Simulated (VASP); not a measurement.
# ZrRh3 (Pm-3m) in VASP: electric field gradients with LDA

Aim: the electric field gradients of ZrRh3 with LDA.

Everything below comes from runs of VASP 6.6.1. Logs are shortened: lines on timing, memory, paths and dates and some standing lists are left out, and cuts for length are marked.

**1. The cell of the first run**

Symmetry: Pm-3m, No. 221, cubic system. Conventional cell: a = 3.879 Å, b = 3.879 Å, c = 3.879 Å, α = 90.00°, β = 90.00°, γ = 90.00°. Zr (site symmetry m-3m) has 12 Rh at 2.74 Å within 3.6 Å. Rh (site symmetry 4/mmm) has 4 Zr at 2.74 Å and 8 Rh at 2.74 Å within 3.6 Å.

**2. Electric field gradients, LDA**

INCAR reads:

```
  PREC = Accurate
  ENCUT = 520
  EDIFF = 1E-8
  ISMEAR = -1
  SIGMA = 0.15
  LREAL = False
  LASPH = True
  NELM = 100
  ALGO = Fast
  ISIF = 2
  LWAVE = False
  LCHARG = False
  GGA = CA
  LEFG = True
  NBANDS = 36
```

KPOINTS reads:

```
regular mesh
0
Gamma
  12 12 12
```

POSCAR reads:

```
ZrRh3
1.0
    3.8787116222      0.0000000000      0.0000000000
    0.0000000000      3.8787116222      0.0000000000
    0.0000000000      0.0000000000      3.8787116222
Zr Rh
1 3
Direct
    0.0000000000      0.0000000000      0.0000000000
    0.0000000000      0.5000000000      0.5000000000
    0.5000000000      0.0000000000      0.5000000000
    0.5000000000      0.5000000000      0.0000000000
```

Potentials or basis: VASP PAW LDA potentials, release 64 (Zr_sv, Rh_pv).

Started as:

```console
cat potpaw_LDA.64/Zr_sv/POTCAR potpaw_LDA.64/Rh_pv/POTCAR > POTCAR
mpirun -np 1 vasp_std > vasp.out
```

OUTCAR:

```text
PREC = Accurate
   ENCUT = 520
   EDIFF = 1E-8
   ISMEAR = -1
   LREAL = False
   LASPH = True
   NELM = 100
   ISIF = 2
   GGA = CA

 ion  position               nearest neighbor table
   1  0.000  0.000  0.000-   2 2.74   3 2.74   4 2.74   2 2.74   3 2.74   2 2.74   4 2.74   2 2.74
                             3 2.74   4 2.74   3 2.74   4 2.74
   2  0.000  0.500  0.500-   1 2.74   3 2.74   4 2.74   1 2.74   4 2.74   1 2.74   3 2.74   1 2.74
                             3 2.74   4 2.74   4 2.74   3 2.74
   3  0.500  0.000  0.500-   1 2.74   2 2.74   4 2.74   1 2.74   4 2.74   2 2.74   4 2.74   4 2.74
                             1 2.74   2 2.74   1 2.74   2 2.74
   4  0.500  0.500  0.000-   1 2.74   2 2.74   3 2.74   2 2.74   3 2.74   1 2.74   3 2.74   3 2.74
                             1 2.74   2 2.74   2 2.74   1 2.74

  LATTYP: Found a simple cubic cell.
 ALAT       =     3.8787116222

  Lattice vectors:

 A1 = (   3.8787116222,   0.0000000000,   0.0000000000)
 A2 = (   0.0000000000,   3.8787116222,   0.0000000000)
 A3 = (   0.0000000000,   0.0000000000,   3.8787116222)

Analysis of symmetry for initial positions (statically):
=====================================================================
 Subroutine PRICEL returns:
 Original cell was already a primitive cell.

 Routine SETGRP: Setting up the symmetry group for a
 simple cubic supercell.

 Subroutine GETGRP returns: Found 48 space group operations
 (whereof 48 operations were pure point group operations)
 out of a pool of 48 trial point group operations.

The static configuration has the point symmetry O_h .

Analysis of symmetry for dynamics (positions and initial velocities):
=====================================================================
 Subroutine PRICEL returns:
 Original cell was already a primitive cell.

 Routine SETGRP: Setting up the symmetry group for a
 simple cubic supercell.

 Subroutine GETGRP returns: Found 48 space group operations
 (whereof 48 operations were pure point group operations)
 out of a pool of 48 trial point group operations.

The dynamic configuration has the point symmetry O_h .

 Subroutine INISYM returns: Found 48 space group operations
 (whereof 48 operations are pure point group operations),
 and found     1 'primitive' translations

----------------------------------------------------------------------------------------

                                     Primitive cell

  volume of cell :      58.3529

  direct lattice vectors                    reciprocal lattice vectors
     3.878711622  0.000000000  0.000000000     0.257817569  0.000000000  0.000000000
     0.000000000  3.878711622  0.000000000     0.000000000  0.257817569  0.000000000
     0.000000000  0.000000000  3.878711622     0.000000000  0.000000000  0.257817569

  length of vectors
     3.878711622  3.878711622  3.878711622     0.257817569  0.257817569  0.257817569

  position of ions in fractional coordinates (direct lattice)
     0.000000000  0.000000000  0.000000000
     0.000000000  0.500000000  0.500000000
     0.500000000  0.000000000  0.500000000
     0.500000000  0.500000000  0.000000000

  ion indices of the primitive-cell ions
   primitive index   ion index
                 1           1
                 2           2
                 3           3
                 4           4

----------------------------------------------------------------------------------------

 KPOINTS: regular mesh

Automatic generation of k-mesh.
 Grid dimensions read from file:
 generate k-points for:   12   12   12

 Generating k-lattice:

  Cartesian coordinates                     Fractional coordinates (reciprocal lattice)
     0.021484797  0.000000000  0.000000000     0.083333333  0.000000000  0.000000000
     0.000000000  0.021484797  0.000000000     0.000000000  0.083333333  0.000000000
     0.000000000  0.000000000  0.021484797     0.000000000  0.000000000  0.083333333

  Length of vectors
     0.021484797  0.021484797  0.021484797

  Shift w.r.t. Gamma in fractional coordinates (k-lattice)
     0.000000000  0.000000000  0.000000000

 Subroutine IBZKPT returns following result:
 ===========================================

 Found     84 irreducible k-points:

 Following reciprocal coordinates:
            Coordinates               Weight
  0.000000  0.000000  0.000000      1.000000
  0.083333  0.000000  0.000000      6.000000
  0.166667  0.000000  0.000000      6.000000
  0.250000  0.000000  0.000000      6.000000
  0.333333  0.000000  0.000000      6.000000
  0.416667  0.000000  0.000000      6.000000
[... 16 lines left out ...]
  0.333333  0.333333  0.000000     12.000000
  0.416667  0.333333  0.000000     24.000000
 [... further k-points ...]
   k-points           NKPTS =     84   k-points in BZ     NKDIM =     84   number of bands    NBANDS=     36
   number of dos      NEDOS =    301   number of ions     NIONS =      4
   total plane-waves  NPLWV =  27000
   dimension x,y,z NGX =    30 NGY =   30 NGZ =   30
   dimension x,y,z NGXF=    60 NGYF=   60 NGZF=   60
   ions per type =               1   3
   NGX,Y,Z   is equivalent  to a cutoff of  12.86, 12.86, 12.86 a.u.
   NGXF,Y,Z  is equivalent  to a cutoff of  25.72, 25.72, 25.72 a.u.
 SYSTEM =  unknown system
   PREC   = accura    normal or accurate (medium, high low for compatibility)
   ISTART =      0    job   : 0-new  1-cont  2-samecut
   ICHARG =      2    charge: 1-file 2-atom 10-const
   ISPIN  =      1    spin polarized calculation?
   LNONCOLLINEAR =      F non collinear calculations
   LSORBIT =      F    spin-orbit coupling
   LASPH  =      T    aspherical Exc in radial PAW
   ENCUT  =  520.0 eV  38.22 Ry    6.18 a.u.   7.21  7.21  7.21*2*pi/ulx,y,z
   NELM   =    100;   NELMIN=  2; NELMDL= -5     # of ELM steps
   EDIFF  = 0.1E-07   stopping-criterion for ELM
   LREAL  =      F    real-space projection
   EDIFFG = 0.1E-06   stopping-criterion for IOM
   NSW    =      0    number of steps for IOM
   IBRION =     -1    ionic relax: 0-MD 1-quasi-New 2-CG
   NFREE  =      0    steps in history (QN), initial steepest desc. (CG)
   ISIF   =      2    stress and relaxation
   ISYM   =      2    0-nonsym 1-usesym 2-fastsym
   POTIM  = 0.5000    time-step for ionic-motion
   TEBEG  =    0.0;   TEEND  =   0.0 temperature during run
   PSTRESS=    0.0 pullay stress
   NELECT =      57.0000    total number of electrons
   NUPDOWN=      -1.0000    fix difference up-down
   EMIN   =  10.00;   EMAX   =-10.00  energy-range for DOS
   EFERMI =   0.00;   METHOD = LEGACY
   ISMEAR =    -1;   SIGMA  =   0.15  broadening in eV -4-tet -1-fermi 0-gaus
   EFERMI_NEDOS =   21; number of points for ismear=-14 and -15
   IALGO  =     68    algorithm
   IMIX   =      4    mixing-type and parameters
     AMIX     =   0.40;   BMIX     =  1.00
     AMIX_MAG =   1.60;   BMIX_MAG =  1.00
  volume/ion in A,a.u.               =      14.59        98.45
  Fermi-wavevector in a.u.,A,eV,Ry     =   1.624348  3.069572 35.899039  2.638505
  Thomas-Fermi vector in A             =   2.717649
   LORBIT       =      0    0 simple, 1 ext, 2 COOP (PROOUT), +10 PAW based schemes
   GGA     = CA    functional components
   LHFCALC =     F    Hartree Fock is set to
   AEXX    =    0.0000 exact exchange contribution
   IVDW    =     0    specifies the selected vdW correction
   LEPSILON=     F    determine dielectric tensor
   LRPA    =     F    only Hartree local field effects (RPA)
 non-spin polarized calculation
 RMM-DIIS sequential band-by-band and
  energy-cutoff  :      520.00
  volume of cell :       58.35
 maximum number of plane-waves:      1596
 NGX is ok and might be reduce to    30

 number of electron      57.0000036 magnetization

 Free energy of the ion-electron system (eV)
  ---------------------------------------------------
  ext. energy  EPLUGINS =         0.00000000
  ---------------------------------------------------
  free energy    TOTEN  =       -38.30607339 eV

  energy without entropy =      -38.05303295  energy(sigma->0) =      -38.17955317

 E-fermi :  11.6964     XC(G=0): -13.8807

 val. band max:       11.6948166544   @ k =   0.2500   0.2500   0.2500
 cond. band min:      11.7185793740   @ k =   0.3333   0.0000   0.0000
 fundamental gap:      0.0237627196
 Fermi energy:        11.6964396725

 k-point     1 :       0.0000    0.0000    0.0000
  band No.  band energies     occupation
      1     -36.3356      2.00000
      2     -34.5148      2.00000
      3     -34.5148      2.00000
      4     -34.5148      2.00000
      5     -34.2773      2.00000
      6     -34.2773      2.00000
[... 28 lines left out ...]
     35      17.2452      0.00000
     36      38.4380      0.00000

 k-point     2 :       0.0833    0.0000    0.0000
  band No.  band energies     occupation
      1     -36.3380      2.00000
      2     -34.5107      2.00000
      3     -34.5107      2.00000
      4     -34.5062      2.00000
      5     -34.2785      2.00000
      6     -34.2785      2.00000
[... 28 lines left out ...]
     35      17.2295      0.00000
     36      17.5174      0.00000

 k-point     3 :       0.1667    0.0000    0.0000
  band No.  band energies     occupation
      1     -36.3444      2.00000
      2     -34.4987      2.00000
      3     -34.4987      2.00000
      4     -34.4813      2.00000
      5     -34.2824      2.00000
      6     -34.2824      2.00000
[... 28 lines left out ...]
     35      17.1854      0.00000
     36      18.2444      0.00000
[... 742 lines left out ...]
 k-point    23 :       0.3333    0.3333    0.0000
  band No.  band energies     occupation
      1     -36.3672      2.00000
      2     -34.4573      2.00000
      3     -34.3976      2.00000
      4     -34.3957      2.00000
      5     -34.3493      2.00000
      6     -34.3037      2.00000
[... 28 lines left out ...]
     35      15.9526      0.00000
     36      18.4407      0.00000

 k-point    24 :       0.4167    0.3333    0.0000
  band No.  band energies     occupation
      1     -36.3686      2.00000
      2     -34.4482      2.00000
      3     -34.4165      2.00000
      4     -34.3741      2.00000
      5     -34.3320      2.00000
      6     -34.3089      2.00000
[... 28 lines left out ...]
     35      15.5742      0.00000
     36      18.5974      0.00000

 [... further k-points ...]

------------------------ aborting loop because EDIFF is reached ----------------------------------------

  FORCE on cell =-STRESS in cart. coord.  units (eV):
  Direction    XX          YY          ZZ          XY          YZ          ZX
  --------------------------------------------------------------------------------------
  -------------------------------------------------------------------------------------
  Total        0.2909312      0.2909312      0.2909312      0.0000000     -0.0000000      0.0000000
  in kB        7.9880069      7.9880069      7.9880069      0.0000000     -0.0000000      0.0000000
  external PRESSURE =       7.9880069 kB  Pullay stress =       0.0000000 kB

 VOLUME and BASIS-vectors are now :
 -----------------------------------------------------------------------------
  energy-cutoff  :      520.00
  volume of cell :       58.35
      direct lattice vectors                 reciprocal lattice vectors
     3.878711622  0.000000000  0.000000000     0.257817569  0.000000000  0.000000000
     0.000000000  3.878711622  0.000000000     0.000000000  0.257817569  0.000000000
     0.000000000  0.000000000  3.878711622     0.000000000  0.000000000  0.257817569

 POSITION                                       TOTAL-FORCE (eV/Angst)
 -----------------------------------------------------------------------------------
      0.00000      0.00000      0.00000         0.000000      0.000000      0.000000
      0.00000      1.93936      1.93936         0.000000      0.000000      0.000000
      1.93936      0.00000      1.93936         0.000000      0.000000      0.000000
      1.93936      1.93936      0.00000         0.000000      0.000000      0.000000
 -----------------------------------------------------------------------------------
    total drift:                                0.000000      0.000000     -0.000000

  FREE ENERGIE OF THE ION-ELECTRON SYSTEM (eV)
  ---------------------------------------------------
  free  energy   TOTEN  =       -38.3060733945 eV

  energy  without entropy=      -38.0530329498  energy(sigma->0) =      -38.17955317

 Electric field gradients (V/A^2)
---------------------------------------------------------------------
 ion       V_xx      V_yy      V_zz      V_xy      V_xz      V_yz
---------------------------------------------------------------------
   1      -0.000    -0.000     0.000    -0.000     0.000    -0.000
   2     -47.489    23.744    23.744     0.000    -0.000    -0.000
   3      23.744   -47.489    23.744    -0.000     0.000     0.000
   4      23.744    23.744   -47.489    -0.000     0.000     0.000
---------------------------------------------------------------------

 Electric field gradients after diagonalization (V/A^2)
 (convention: |V_zz| > |V_xx| > |V_yy|)
----------------------------------------------------------------------
 ion       V_xx      V_yy      V_zz     asymmetry (V_yy - V_xx)/ V_zz
----------------------------------------------------------------------
   1      -0.000    -0.000     0.000       0.004
   2      23.744    23.744   -47.489       0.000
   3      23.744    23.744   -47.489       0.000
   4      23.744    23.744   -47.489       0.000
----------------------------------------------------------------------

           NMR quadrupolar parameters

 Cq : quadrupolar parameter    Cq=e*Q*V_zz/h
 eta: asymmetry parameters     (V_yy - V_xx)/ V_zz
 Q  : nuclear electric quadrupole moment in mb (millibarn)
----------------------------------------------------------------------
 ion       Cq(MHz)       eta       Q (mb)
----------------------------------------------------------------------
   1       0.000       0.004       1.000
   2      -0.115       0.000       1.000
   3      -0.115       0.000       1.000
   4      -0.115       0.000       1.000
----------------------------------------------------------------------
```

Run time: 2 min. Hardware: 1 thread of Intel Xeon 6975P-C (Granite Rapids), shared host; peak memory 0.25 GiB.

What came out:

| Item | Value |
| --- | --- |
| Free energy | -38.3061 eV |
| Pressure | 0.8 GPa |
| Band gap on the k mesh | zero (an odd number of electrons rules out a gap without spin polarisation) |
| Largest electric field gradient by atom | Zr -0.0; Rh -47.5 V/Å² |

Electric field gradients, principal values (V/Å²):
| atom | least | middle | greatest (by size) |
| --- | --- | --- | --- |
| 1 Zr | 0.000 | 0.000 | 0.000 |
| 2 Rh | 23.744 | 23.744 | -47.489 |
| 3 Rh | 23.744 | 23.744 | -47.489 |
| 4 Rh | 23.744 | 23.744 | -47.489 |

Caveat: without QUAD_EFG the Cq values of the log hold for a quadrupole moment of 1 mb, not for the nuclei.

The gap in the log of VASP goes by the Fermi energy; the results here count the filled bands.